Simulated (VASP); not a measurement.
Zn2Ga2O3: single point with PBE

Crystal: Zn2Ga2O3.

```
CELL_PARAMETERS angstrom
2.98004 0.00000 0.00000
-1.49002 2.58079 0.00000
0.00000 0.00000 13.44338
ATOMIC_POSITIONS crystal
Zn 0.33333 0.66667 0.41583
Zn 0.66667 0.33333 0.58417
Ga 0.33333 0.66667 0.10553
Ga 0.66667 0.33333 0.89447
O 0.66667 0.33333 0.16372
O 0.33333 0.66667 0.83628
O 0.00000 0.00000 0.00000
```

```yaml
Program: VASP 6.6.1
Task: single point
Functional: PBE
Potentials_or_basis: VASP PAW PBE potentials, release 64 (Zn, Ga_d, O)
Cutoff: 520 eV
k_mesh: 4 × 4 × 1
Occupations: gaussian, width 0.15 eV
Spin: no spin polarisation
```

```
Pressure               : 0.6 GPa
Largest force          : 0.034 eV/Å
Band gap on the k mesh : zero (bands 34 and 35 overlap by 0.82 eV)
```

Forces in eV/Å, atoms in the order of the input:
```
Zn   0.000  0.000  0.000
Zn   0.000  0.000  0.000
Ga   0.000  0.000  0.034
Ga   0.000  0.000 -0.034
O    0.000  0.000  0.028
O    0.000  0.000 -0.028
O    0.000  0.000  0.000
```

Stress tensor (GPa, compression positive):
```
0.71 0.00 0.00
0.00 0.71 0.00
0.00 0.00 0.42
```

Levels at points of the mesh, in eV from the Fermi level:
```
           k point  band 32  band 33  band 34  band 35  band 36  band 37
(0.00, 0.00, 0.00)    -3.91    -3.91    -3.45    -0.93     0.58     1.93
(0.50, 0.00, 0.00)    -3.66    -1.87    -1.69     1.19     1.27     1.31
```

It took 16 s on 1 thread of Intel(R) Xeon(R) 6975P-C (Granite Rapids), with other jobs on the host, peak memory 0.23 GiB.

Caveat: the k points lie up to 0.61 Å⁻¹ apart, too coarse for converged energies and pressures of a metal.
